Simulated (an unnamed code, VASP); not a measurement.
## LaRe: VASP beside the unnamed code

POSCAR

```
LaRe
1.0
    3.5835543759      0.0000000000      0.0000000000
    0.0000000000      3.5835543759      0.0000000000
    0.0000000000      0.0000000000      3.5835543759
La Re
1 1
Direct
    0.0000000000      0.0000000000      0.0000000000
    0.5000000000      0.5000000000      0.5000000000
```

Contents of INCAR.step1:

```
ALGO = Normal
EDIFF = 1E-4
ENCUT = 520
GGA = PE
ISMEAR = 0
LASPH = True
LCHARG = False
LREAL = False
LWAVE = True
NBANDS = 16
NELM = 80
PREC = Accurate
SIGMA = 0.05
```

Contents of INCAR.step2:

```
ALGO = Normal
EDIFF = 1E-7
ENCUT = 520
ISIF = 2
ISMEAR = 0
ISTART = 1
LASPH = True
LCHARG = False
LMIXTAU = True
LREAL = False
LWAVE = False
METAGGA = R2SCAN
NBANDS = 16
NELM = 80
PREC = Accurate
SIGMA = 0.05
```

Contents of KPOINTS:

```
k-points
0
Gamma
  10 10 10
```

Input for the unnamed code:

```yaml
crystal:
  lattice:
    - [3.5835543759, 0.0, 0.0]
    - [0.0, 3.5835543759, 0.0]
    - [0.0, 0.0, 3.5835543759]
  atoms:
    - { symbol: La, position: [0.0, 0.0, 0.0] }
    - { symbol: Re, position: [0.5, 0.5, 0.5] }
basis:
  ecutwfc: 500
  ecutrho_ratio: 4
kpoints:
  mp_grid: { grid: [10, 10, 10] }
hamiltonian:
  xc: r2scan
scf:
  occupations: { method: gaussian, width: 0.05 }
output:
  forces: true
  stress: true
  eigenvalues: true
  populations: true
  hubbard: { sites: [{ species: La, l: f }] }
  write_density: true
  write_potential: true
  elf: true
  volumetric_format: npy
```

Alike in both runs: task single point; functional r2SCAN; k mesh 10 × 10 × 10; occupations gaussian, width 0.05 eV; no spin polarisation.

|  | VASP | unnamed code |
| --- | --- | --- |
| version | VASP 6.6.1 | unnamed code |
| potentials or method | VASP PAW PBE potentials, release 64 (La, Re) | scalar-relativistic, plane waves, PAW |
| plane-wave cutoff (eV) | 520 | 500 |
| valence electrons in the cell | 18 | 26 |

```csv
,VASP,unnamed code,unnamed code less VASP
gap on the k mesh at the Fermi level (eV),none,none,-
pressure (GPa),-1.0,-0.8,+0.19
```

VASP's potentials were made for PBE, not for r2SCAN. A gap of «none» marks a metal or a gap that the smearing closes. The functional is the same, so the differences come from potentials, cutoffs and numerics. VASP's potentials hold 18 valence electrons a cell and the unnamed code's 26, so a difference there can come from the potentials and not from the codes.

Neither program's run includes spin-orbit coupling.

How long it took:

|  | VASP | unnamed code |
| --- | --- | --- |
| wall time | not given | 4.7 s |
| run on | 1 core | 2 threads |
| processor | Intel Xeon 6975P-C (Granite Rapids) | Arm Neoverse V2 |
| launch command | `mpirun -np 1 vasp_std > vasp.out` | `dft run input.yaml --threads 2 --pin off --max-ram 2662MiB --backend cpu --events-out ev --progress --plain --runs-dir out` |

Each run was timed once on a shared host, so it is rough. A run may also have computed things that aren't shown. The unnamed code was a development build.
